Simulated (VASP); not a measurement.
Set up this calculation in VASP 6.6.1, as the native input.

```yaml
Task: single point
Functional: PBE
Potentials_or_basis: VASP PAW PBE potentials, release 64 (Cd, Se)
Cutoff: 500 eV
k_mesh: 4 × 4 × 3
Occupations: gaussian, width 0.2 eV
Spin: no spin polarisation
Dipole_correction: no
Further_INCAR_settings: ALGO = Normal; EDIFF = 1e-06; NBANDS = 29
```

The structure of Cd2Se3 lies in POSCAR:

```
Cd2Se3
1.0
    5.4652869903      0.0000000000      0.0000000000
   -2.7326434952      4.7330773726      0.0000000000
    0.0000000000      0.0000000000      6.1759282362
Cd Se
2 3
Direct
    0.0000000000      0.0000000000      0.2197065374
    0.0000000000      0.0000000000      0.7802934626
    0.5000000000      0.0000000000      0.5000000000
    0.0000000000      0.5000000000      0.5000000000
    0.5000000000      0.5000000000      0.5000000000
```

The cell was generated, and may not be a known phase.

The input as run:

INCAR

```
PREC     = Accurate       # precision mode
ENCUT    = 500            # plane-wave cutoff, eV
EDIFF    = 1E-6           # SCF threshold, eV
ISMEAR   = 0              # smearing method
SIGMA    = 0.2            # smearing width, eV
LREAL    = False          # projectors in reciprocal space
LASPH    = True           # aspherical terms in the spheres
NELM     = 120            # most SCF steps
ALGO     = Normal         # electronic algorithm
ISIF     = 2              # what is computed and relaxed
LWAVE    = False          # write WAVECAR
LCHARG   = False          # write CHGCAR
GGA      = PE             # functional
NBANDS   = 29             # bands
GGA_COMPAT= False
```

KPOINTS

```
Automatic mesh
0
Gamma
  4 4 3
```

Potentials or basis: VASP PAW PBE potentials, release 64 (Cd, Se).

Command:

```console
$ cat potpaw_PBE.64/Cd/POTCAR potpaw_PBE.64/Se/POTCAR > POTCAR
$ mpirun -np 1 vasp_std > vasp.out
```

Results of the run:

| Property | Result |
| --- | --- |
| Pressure | 0.4 GPa |
| Largest force | 0.033 eV/Å |
| Band gap on the k mesh | zero (bands 21 and 22 overlap by 1.78 eV) |

It took 37 s on 1 thread of Intel(R) Xeon(R) Processor (Emerald Rapids) (shared host), peak memory 0.26 GiB.
